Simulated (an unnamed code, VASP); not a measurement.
## MoSeS in VASP and in the unnamed code

```
Mo S Se
1.0
     3.25012    0.00000    0.00000
    -1.62506    2.81469    0.00000
     0.00000    0.00000   30.77512
Mo S Se
1 1 1
Direct
  0.33333 0.66667 0.29426
  0.66667 0.33333 0.34363
  0.66667 0.33333 0.23944
```

Alike in both runs: task single point; functional r2SCAN; k mesh 12 × 12 × 1; no spin polarisation.

|  | VASP | unnamed code |
| --- | --- | --- |
| version | VASP 6.6.1 | unnamed code |
| potentials or method | VASP PAW PBE potentials, release 64 (Mo_sv, S, Se) | plane waves, PAW |
| plane-wave cutoff (eV) | 440 | 500 |
| occupations | gaussian, width 0.01 eV | fixed |
| valence electrons in the cell | 26 | 36 |

```csv
,VASP,unnamed code,unnamed code less VASP
gap on the k mesh at the Fermi level (eV),1.58,1.57,-0.009
rms of the force components (eV/Å),0.018,0.002,-0.0162
```

VASP's potentials were made for PBE, not for r2SCAN. Atom by atom the forces differ by 0.017 eV/Å (rms over components). VASP's potentials hold 26 valence electrons a cell and the unnamed code's 36, so a difference there can come from the potentials and not from the codes.

How long it took:

- unnamed code: 17 s of wall time on 2 threads of an Arm Neoverse V2, started by `dft run input.yaml --threads 2 --pin off --max-ram 2764MiB --backend cpu --events-out ev --progress --plain --runs-dir out`.

Each run was timed once on a shared host, so it is rough. A run may also have computed things that aren't shown. The unnamed code was a development build.
